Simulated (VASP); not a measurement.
# ZnSe in VASP: a series of runs, part 2 of 2

VASP 6.6.1.

## (3) Single point, PBE+D3(BJ) (layers slid over each other)

The input, INCAR:

```
SYSTEM = ZnSe
PREC = Accurate ; ENCUT = 400
EDIFF = 1E-6 ; ISMEAR = 0
SIGMA = 0.05 ; LREAL = .FALSE.
LASPH = .TRUE. ; NELM = 120
ALGO = Normal ; ISIF = 2
LWAVE = .FALSE. ; LCHARG = .TRUE.
LDIPOL = .TRUE. ; IDIPOL = 3
DIPOL = 0.5 0.5 0.376 ; GGA = PE
IVDW = 12 ; LELF = .TRUE.
LVHAR = .TRUE. ; LVACPOTAV = .TRUE.
NBANDS = 26 ; GGA_COMPAT = .FALSE.
NELMDL = -8
```

The input, KPOINTS:

```
Automatic mesh
0
G
  9 9 1
  0 0 0
```

The input, POSCAR:

```
ZnSe
1.0
    4.0653986878      0.0000000000      0.0000000000
   -2.0326993439      3.5207385402      0.0000000000
    0.0000000000      0.0000000000     18.0124955891
Zn Se
2 2
Direct
    0.3333333333      0.6666666667      0.2640526834
    0.6666666667      0.7777777778      0.5031227097
    0.6666666667      0.3333333333      0.2498265705
    0.3333333333      1.1111111111      0.4888965969
```

Potentials or basis: VASP PAW PBE potentials, release 64 (Zn, Se).

Started as:

```sh
$ cat potpaw_PBE.64/Zn/POTCAR potpaw_PBE.64/Se/POTCAR > POTCAR
$ mpirun -np 1 vasp_std > vasp.out
```

OUTCAR:

```text
SYSTEM = ZnSe
   PREC = Accurate
   ENCUT = 400
   EDIFF = 1E-6
   ISMEAR = 0
   LREAL = .FALSE.
   LASPH = .TRUE.
   NELM = 120
   ISIF = 2
   GGA = PE
   IVDW = 12
   NELMDL = -8
 IVDW          = 12

 ion  position               nearest neighbor table
   1  0.333  0.667  0.264-   3 2.36   3 2.36   3 2.36
   2  0.667  0.778  0.503-   4 2.36   4 2.36   4 2.36
   3  0.667  0.333  0.250-   1 2.36   1 2.36   1 2.36
   4  0.333  0.111  0.489-   2 2.36   2 2.36   2 2.36

  LATTYP: Found a hexagonal cell.
 ALAT       =     4.0653986878
 C/A-ratio  =     4.4306836727

  Lattice vectors:

 A1 = (   4.0653986878,   0.0000000000,   0.0000000000)
 A2 = (  -2.0326993439,   3.5207385402,   0.0000000000)
 A3 = (   0.0000000000,   0.0000000000,  18.0124955891)

Analysis of symmetry for initial positions (statically):
=====================================================================
 Subroutine PRICEL returns:
 Original cell was already a primitive cell.

 Routine SETGRP: Setting up the symmetry group for a
 hexagonal supercell.

 Subroutine GETGRP returns: Found  1 space group operations
 (whereof  1 operations were pure point group operations)
 out of a pool of 24 trial point group operations.

The static configuration has the point symmetry C_1 .

Analysis of symmetry for dynamics (positions and initial velocities):
=====================================================================
 Subroutine PRICEL returns:
 Original cell was already a primitive cell.

 Routine SETGRP: Setting up the symmetry group for a
 hexagonal supercell.

 Subroutine GETGRP returns: Found  1 space group operations
 (whereof  1 operations were pure point group operations)
 out of a pool of 24 trial point group operations.

The dynamic configuration has the point symmetry C_1 .

 Subroutine INISYM returns: Found  1 space group operations
 (whereof  1 operations are pure point group operations),
 and found     1 'primitive' translations

----------------------------------------------------------------------------------------

[... 120 lines left out ...]
   LORBIT       =      0    0 simple, 1 ext, 2 COOP (PROOUT), +10 PAW based schemes
   GGA     = PE    functional components
   LHFCALC =     F    Hartree Fock is set to
   AEXX    =    0.0000 exact exchange contribution
   IVDW    =    12    specifies the selected vdW correction
   LEPSILON=     F    determine dielectric tensor
   LRPA    =     F    only Hartree local field effects (RPA)
 non-spin polarized calculation
 Gauss-broadening in eV      SIGMA  =   0.05
  energy-cutoff  :      400.00
  volume of cell :      257.82
 maximum number of plane-waves:      4763
   NGX = 13   NGY = 13   NGZ = 59

 number of electron      35.9999993 magnetization

 dipolmoment           0.000000      0.000000     -0.085391 electrons x Angstroem

 Free energy of the ion-electron system (eV)
  ---------------------------------------------------
  ext. energy  EPLUGINS =         0.00000000
  ---------------------------------------------------
  free energy    TOTEN  =       -11.08158952 eV

  energy without entropy =      -11.08158952  energy(sigma->0) =      -11.08158952

 E-fermi :  -2.9188     XC(G=0):  -4.1523

 val. band max:       -3.1671724207   @ k =   0.0000   0.0000   0.0000
 cond. band min:      -1.8502360368   @ k =   0.0000   0.0000   0.0000
 fundamental gap:      1.3169363839
 Fermi energy:        -2.9187718999

 k-point     1 :       0.0000    0.0000    0.0000
  band No.  band energies     occupation
      1     -15.9399      2.00000
      2     -15.3929      2.00000
      3     -10.0415      2.00000
      4     -10.0408      2.00000
      5      -9.6026      2.00000
      6      -9.6025      2.00000
[... 685 lines left out ...]
     25       4.4681      0.00000
     26       4.7798      0.00000

 [... further k-points ...]

------------------------ aborting loop because EDIFF is reached ----------------------------------------

 Edisp (eV)   -0.70928

 E8    (eV) :    -0.3036

  FORCE on cell =-STRESS in cart. coord.  units (eV):
  Direction    XX          YY          ZZ          XY          YZ          ZX
  --------------------------------------------------------------------------------------
  -------------------------------------------------------------------------------------
  Total      -0.08217    -0.09346    -0.49092     0.04459    -0.07568    -0.03803
  in kB      -0.51062    -0.58079    -3.05076     0.27710    -0.47029    -0.23632
  external pressure =       -1.38 kB  Pullay stress =        0.00 kB

 VOLUME and BASIS-vectors are now :
 -----------------------------------------------------------------------------
  energy-cutoff  :      400.00
  volume of cell :      257.82
      direct lattice vectors                 reciprocal lattice vectors
     4.065398688  0.000000000  0.000000000     0.245978335  0.142015658  0.000000000
    -2.032699344  3.520738540  0.000000000     0.000000000  0.284031316  0.000000000
     0.000000000  0.000000000 18.012495589     0.000000000  0.000000000  0.055517016

 POSITION                                       TOTAL-FORCE (eV/Angst)
 -----------------------------------------------------------------------------------
     -0.00000      2.34716      4.75625        -0.011571     -0.002052      0.066961
      1.12928      2.73835      9.06250         0.013333      0.005580     -0.030248
      2.03270      1.17358      4.50000         0.020598      0.020245      0.018019
      1.12928      0.39119      8.80625        -0.022360     -0.023773     -0.054732
 -----------------------------------------------------------------------------------
    total drift:                               -0.000039     -0.000544     -0.000607

  FREE ENERGIE OF THE ION-ELECTRON SYSTEM (eV)
  ---------------------------------------------------
  free  energy   TOTEN  =       -11.7908745179 eV

  energy  without entropy=      -11.7908745179  energy(sigma->0) =      -11.79087452

 vacuum level on the upper side and lower side of the slab         1.930         3.009
```

OSZICAR:

```text
N       E                     dE             d eps       ncg     rms          rms(c)
DAV:   1     0.195059812231E+03    0.19506E+03   -0.13043E+04  2148   0.973E+02
DAV:   2     0.874676524507E+01   -0.18631E+03   -0.18054E+03  2466   0.238E+02
DAV:   3    -0.114348314223E+02   -0.20182E+02   -0.20062E+02  2470   0.835E+01
[... 16 lines left out ...]
DAV:  20    -0.110815672429E+02   -0.21017E-04   -0.10052E-06  2028   0.383E-03    0.135E-03
DAV:  21    -0.110815837239E+02   -0.16481E-04   -0.12405E-06  1900   0.616E-03    0.137E-03
DAV:  22    -0.110815862170E+02   -0.24931E-05   -0.26305E-07  1950   0.280E-03    0.943E-04
DAV:  23    -0.110815885645E+02   -0.23475E-05   -0.13636E-07  1732   0.151E-03    0.446E-04
DAV:  24    -0.110815895188E+02   -0.95434E-06   -0.23209E-08  1818   0.933E-04
   1 F= -.11790875E+02 E0= -.11790875E+02  d E =-.117332E-13
```

stdout:

```text
POSCAR found type information on POSCAR ZnSe
 POSCAR found :  2 types and       4 ions
 scaLAPACK will be used
 LDA part: xc-table for (Slater+PW92), standard interpolation
 POSCAR, INCAR and KPOINTS ok, starting setup
 FFT: planning ... GRIDC
 FFT: planning ... GRID_SOFT
 FFT: planning ... GRID
 WAVECAR not read
 entering main loop
 -----------------------------------------------------------------------------
|                                                                             |
|           W    W    AA    RRRRR   N    N  II  N    N   GGGG   !!!           |
|           W    W   A  A   R    R  NN   N  II  NN   N  G    G  !!!           |
|           W    W  A    A  R    R  N N  N  II  N N  N  G       !!!           |
|           W WW W  AAAAAA  RRRRR   N  N N  II  N  N N  G  GGG   !            |
|           WW  WW  A    A  R   R   N   NN  II  N   NN  G    G                |
|           W    W  A    A  R    R  N    N  II  N    N   GGGG   !!!           |
|                                                                             |
|     Did not find any points to average over, which means that no vacuum     |
|     field-free region was found. Please increase the size of  your cell     |
|     in the dimension of the dipole correction to obtain accurate            |
|     workfunction values.                                                    |
|                                                                             |
 -----------------------------------------------------------------------------
```

Wall time 9.9 min (1 thread of Intel Xeon 8259CL, shared host); peak memory 0.41 GiB.

What came out:

```yaml
Free_energy: -11.7909 eV
Largest_force: 0.068 eV/Å
Band_gap_on_the_k_mesh: 1.32 eV
Dispersion_energy_per_atom: -0.177 eV
```

Forces in eV/Å, atoms in the order of the input:
```
Zn  -0.012 -0.002  0.067
Zn   0.013  0.006 -0.030
Se   0.021  0.020  0.018
Se  -0.022 -0.024 -0.055
```

Caveat: the cell differs from its parent crystal (layers slid over each other).
